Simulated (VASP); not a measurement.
# C2H6 in VASP: further runs

C2H6 is run at these levels: PBE, RPBE; tasks: single point.

Everything below comes from runs of VASP 6.6.1. Logs are shortened: lines on timing, memory, paths and dates and some standing lists are left out, and cuts for length are marked.

## Step 1: The cell of the first run

The cell holds a molecule in a box, 8 atoms: a = 13.084 Å, b = 13.584 Å, c = 14.084 Å, α = 90.00°, β = 90.00°, γ = 90.00°.

## Step 2: Single point, PBE

File INCAR:

```
PREC     = Accurate       # precision mode
ENCUT    = 520            # plane-wave cutoff, eV
EDIFF    = 1E-6           # SCF threshold, eV
ISMEAR   = 0              # smearing method
SIGMA    = 0.005          # smearing width, eV
LREAL    = F              # projectors in reciprocal space
LASPH    = T              # aspherical terms in the spheres
NELM     = 120            # most SCF steps
ALGO     = Normal         # electronic algorithm
ISIF     = 2              # what is computed and relaxed
LWAVE    = F              # write WAVECAR
LCHARG   = F              # write CHGCAR
GGA      = PE             # functional
NBANDS   = 17             # bands
GGA_COMPAT= F            
NELMDL   = -8
```

File KPOINTS:

```
regular mesh
0
Gamma
  1 1 1
```

File POSCAR:

```
H3C
1.0
   13.0840340850      0.0000000000      0.0000000000
    0.0000000000     13.5840340850      0.0000000000
    0.0000000000      0.0000000000     14.0840340850
C H
2 6
Direct
    0.5593326700      0.5133833000      0.5063818900
    0.4449241100      0.4961193500      0.4927053900
    0.5750977100      0.5520009700      0.5733316800
    0.6017809900      0.4436349700      0.5079718900
    0.5913683400      0.5581417700      0.4486433500
    0.4128707200      0.4514238700      0.5504837500
    0.4291657900      0.4574443200      0.4257960500
    0.4024888900      0.5658810000      0.4910565100
```

Potentials or basis: VASP PAW PBE potentials, release 64 (C, H).

Command:

```
> cat potpaw_PBE.64/C/POTCAR potpaw_PBE.64/H/POTCAR > POTCAR
> mpirun -np 1 vasp_gam > vasp.out
```

OUTCAR:

```text
PREC = Accurate
   ENCUT = 520
   EDIFF = 1E-6
   ISMEAR = 0
   LREAL = F
   LASPH = T
   NELM = 120
   ISIF = 2
   GGA = PE
   NELMDL = -8

 ion  position               nearest neighbor table
   1  0.559  0.513  0.506-   5 1.10   4 1.10   3 1.10   2 1.53
   2  0.445  0.496  0.493-   7 1.10   6 1.10   8 1.10   1 1.53
   3  0.575  0.552  0.573-   1 1.10
   4  0.602  0.444  0.508-   1 1.10
   5  0.591  0.558  0.449-   1 1.10
   6  0.413  0.451  0.550-   2 1.10
   7  0.429  0.457  0.426-   2 1.10
   8  0.402  0.566  0.491-   2 1.10

  LATTYP: Found a simple orthorhombic cell.
 ALAT       =    13.0840340850
 B/A-ratio  =     1.0382145137
 C/A-ratio  =     1.0764290274

  Lattice vectors:

 A1 = (  13.0840340850,   0.0000000000,   0.0000000000)
 A2 = (   0.0000000000,  13.5840340850,   0.0000000000)
 A3 = (   0.0000000000,   0.0000000000,  14.0840340850)

Analysis of symmetry for initial positions (statically):
=====================================================================
 Subroutine PRICEL returns:
 Original cell was already a primitive cell.

 Routine SETGRP: Setting up the symmetry group for a
 simple orthorhombic supercell.

 Subroutine GETGRP returns: Found  1 space group operations
 (whereof  1 operations were pure point group operations)
 out of a pool of  8 trial point group operations.

The static configuration has the point symmetry C_1 .

Analysis of symmetry for dynamics (positions and initial velocities):
=====================================================================
 Subroutine PRICEL returns:
 Original cell was already a primitive cell.

 Routine SETGRP: Setting up the symmetry group for a
 simple orthorhombic supercell.

 Subroutine GETGRP returns: Found  1 space group operations
 (whereof  1 operations were pure point group operations)
 out of a pool of  8 trial point group operations.

The dynamic configuration has the point symmetry C_1 .

 Subroutine INISYM returns: Found  1 space group operations
 (whereof  1 operations are pure point group operations),
 and found     1 'primitive' translations

----------------------------------------------------------------------------------------

                                     Primitive cell

  volume of cell :    2503.2112

  direct lattice vectors                    reciprocal lattice vectors
    13.084034085  0.000000000  0.000000000     0.076429027  0.000000000  0.000000000
     0.000000000 13.584034085  0.000000000     0.000000000  0.073615834  0.000000000
     0.000000000  0.000000000 14.084034085     0.000000000  0.000000000  0.071002384

  length of vectors
    13.084034085 13.584034085 14.084034085     0.076429027  0.073615834  0.071002384

  position of ions in fractional coordinates (direct lattice)
     0.559332670  0.513383300  0.506381890
     0.444924110  0.496119350  0.492705390
     0.575097710  0.552000970  0.573331680
     0.601780990  0.443634970  0.507971890
     0.591368340  0.558141770  0.448643350
     0.412870720  0.451423870  0.550483750
     0.429165790  0.457444320  0.425796050
     0.402488890  0.565881000  0.491056510

  ion indices of the primitive-cell ions
   primitive index   ion index
                 1           1
                 2           2
                 3           3
                 4           4
                 5           5
                 6           6
                 7           7
                 8           8

----------------------------------------------------------------------------------------

 KPOINTS: regular mesh

Automatic generation of k-mesh.
 Grid dimensions read from file:
 generate k-points for:    1    1    1

 Generating k-lattice:

  Cartesian coordinates                     Fractional coordinates (reciprocal lattice)
     0.076429027  0.000000000  0.000000000     1.000000000  0.000000000  0.000000000
     0.000000000  0.073615834  0.000000000     0.000000000  1.000000000  0.000000000
     0.000000000  0.000000000  0.071002384     0.000000000  0.000000000  1.000000000

  Length of vectors
     0.076429027  0.073615834  0.071002384

  Shift w.r.t. Gamma in fractional coordinates (k-lattice)
     0.000000000  0.000000000  0.000000000

 Subroutine IBZKPT returns following result:
 ===========================================

 Found      1 irreducible k-points:

 Following reciprocal coordinates:
            Coordinates               Weight
  0.000000  0.000000  0.000000      1.000000
   k-points           NKPTS =      1   k-points in BZ     NKDIM =      1   number of bands    NBANDS=     17
   number of dos      NEDOS =    301   number of ions     NIONS =      8
   total plane-waves  NPLWV = ******
   dimension x,y,z NGX =    98 NGY =  108 NGZ =  108
   dimension x,y,z NGXF=   196 NGYF=  216 NGZF=  216
   ions per type =               2   6
   NGX,Y,Z   is equivalent  to a cutoff of  12.45, 13.22, 12.75 a.u.
   NGXF,Y,Z  is equivalent  to a cutoff of  24.90, 26.43, 25.50 a.u.
 SYSTEM =  unknown system
   PREC   = accura    normal or accurate (medium, high low for compatibility)
   ISTART =      0    job   : 0-new  1-cont  2-samecut
   ICHARG =      2    charge: 1-file 2-atom 10-const
   ISPIN  =      1    spin polarized calculation?
   LNONCOLLINEAR =      F non collinear calculations
   LSORBIT =      F    spin-orbit coupling
   LASPH  =      T    aspherical Exc in radial PAW
   ENCUT  =  520.0 eV  38.22 Ry    6.18 a.u.  24.33 25.26 26.19*2*pi/ulx,y,z
   NELM   =    120;   NELMIN=  2; NELMDL= -8     # of ELM steps
   EDIFF  = 0.1E-05   stopping-criterion for ELM
   LREAL  =      F    real-space projection
   EDIFFG = 0.1E-04   stopping-criterion for IOM
   NSW    =      0    number of steps for IOM
   IBRION =     -1    ionic relax: 0-MD 1-quasi-New 2-CG
   NFREE  =      0    steps in history (QN), initial steepest desc. (CG)
   ISIF   =      2    stress and relaxation
   ISYM   =      2    0-nonsym 1-usesym 2-fastsym
   POTIM  = 0.5000    time-step for ionic-motion
   TEBEG  =    0.0;   TEEND  =   0.0 temperature during run
   PSTRESS=    0.0 pullay stress
   NELECT =      14.0000    total number of electrons
   NUPDOWN=      -1.0000    fix difference up-down
   EMIN   =  10.00;   EMAX   =-10.00  energy-range for DOS
   EFERMI =   0.00;   METHOD = LEGACY
   ISMEAR =     0;   SIGMA  =   0.01  broadening in eV -4-tet -1-fermi 0-gaus
   EFERMI_NEDOS =   21; number of points for ismear=-14 and -15
   IALGO  =     38    algorithm
   IMIX   =      4    mixing-type and parameters
     AMIX     =   0.40;   BMIX     =  1.00
     AMIX_MAG =   1.60;   BMIX_MAG =  1.00
  volume/ion in A,a.u.               =     312.90      2111.56
  Fermi-wavevector in a.u.,A,eV,Ry     =   0.290593  0.549141  1.148934  0.084444
  Thomas-Fermi vector in A             =   1.149467
   LORBIT       =      0    0 simple, 1 ext, 2 COOP (PROOUT), +10 PAW based schemes
   GGA     = PE    functional components
   LHFCALC =     F    Hartree Fock is set to
   AEXX    =    0.0000 exact exchange contribution
   IVDW    =     0    specifies the selected vdW correction
   LEPSILON=     F    determine dielectric tensor
   LRPA    =     F    only Hartree local field effects (RPA)
 non-spin polarized calculation
 Gauss-broadening in eV      SIGMA  =   0.01
  energy-cutoff  :      520.00
  volume of cell :     2503.21
 maximum number of plane-waves:     33710
 NGX is ok and might be reduce to    98

 number of electron      13.9999998 magnetization

 Free energy of the ion-electron system (eV)
  ---------------------------------------------------
  ext. energy  EPLUGINS =         0.00000000
  ---------------------------------------------------
  free energy    TOTEN  =       -40.50792200 eV

  energy without entropy =      -40.50792200  energy(sigma->0) =      -40.50792200

 E-fermi :  -7.9941     XC(G=0):  -0.4174

 val. band max:       -8.0248149371   @ k =   0.0000   0.0000   0.0000
 cond. band min:      -0.4366026284   @ k =   0.0000   0.0000   0.0000
 fundamental gap:      7.5882123087
 Fermi energy:        -7.9941106587

 k-point     1 :       0.0000    0.0000    0.0000
  band No.  band energies     occupation
      1     -18.4327      2.00000
      2     -14.9191      2.00000
      3     -10.4027      2.00000
      4     -10.4026      2.00000
      5      -8.8003      2.00000
      6      -8.0249      2.00000
[... 9 lines left out ...]
     16       1.2407      0.00000
     17       1.2534      0.00000

------------------------ aborting loop because EDIFF is reached ----------------------------------------

  FORCE on cell =-STRESS in cart. coord.  units (eV):
  Direction    XX          YY          ZZ          XY          YZ          ZX
  --------------------------------------------------------------------------------------
  -------------------------------------------------------------------------------------
  Total       -0.0098801     -0.0306900     -0.0289827      0.0040379      0.0002564      0.0023454
  in kB       -0.0063237     -0.0196431     -0.0185504      0.0025844      0.0001641      0.0015012
  external PRESSURE =      -0.0148391 kB  Pullay stress =       0.0000000 kB

 VOLUME and BASIS-vectors are now :
 -----------------------------------------------------------------------------
  energy-cutoff  :      520.00
  volume of cell :     2503.21
      direct lattice vectors                 reciprocal lattice vectors
    13.084034085  0.000000000  0.000000000     0.076429027  0.000000000  0.000000000
     0.000000000 13.584034085  0.000000000     0.000000000  0.073615834  0.000000000
     0.000000000  0.000000000 14.084034085     0.000000000  0.000000000  0.071002384

 POSITION                                       TOTAL-FORCE (eV/Angst)
 -----------------------------------------------------------------------------------
      7.31833      6.97382      7.13190         0.004024      0.001976      0.003322
      5.82140      6.73930      6.93928        -0.004495      0.001828      0.001535
      7.52460      7.49840      8.07482         0.007637      0.011724      0.020254
      7.87372      6.02635      7.15429         0.016332     -0.021608      0.000766
      7.73748      7.58182      6.31871         0.013472      0.014601     -0.018929
      5.40201      6.13216      7.75303        -0.012976     -0.014516      0.017999
      5.61522      6.21394      5.99693        -0.008660     -0.013110     -0.023924
      5.26618      7.68695      6.91606        -0.015334      0.019105     -0.001022
 -----------------------------------------------------------------------------------
    total drift:                               -0.000241     -0.000034      0.000170

  FREE ENERGIE OF THE ION-ELECTRON SYSTEM (eV)
  ---------------------------------------------------
  free  energy   TOTEN  =       -40.5079220005 eV

  energy  without entropy=      -40.5079220005  energy(sigma->0) =      -40.50792200
```

Wall time 6.8 min (1 thread of Intel Xeon 8481C, shared host); peak memory 1.6 GiB.

Results:

```
Free energy                     : -40.5079 eV
Largest force                   : 0.029 eV/Å
Gap between the frontier levels : 7.59 eV
```

Forces in eV/Å, atoms in the order of the input:
```
C    0.004  0.002  0.003
C   -0.004  0.002  0.002
H    0.008  0.012  0.020
H    0.016 -0.022  0.001
H    0.013  0.015 -0.019
H   -0.013 -0.015  0.018
H   -0.009 -0.013 -0.024
H   -0.015  0.019 -0.001
```

[end of part 1 of 2]
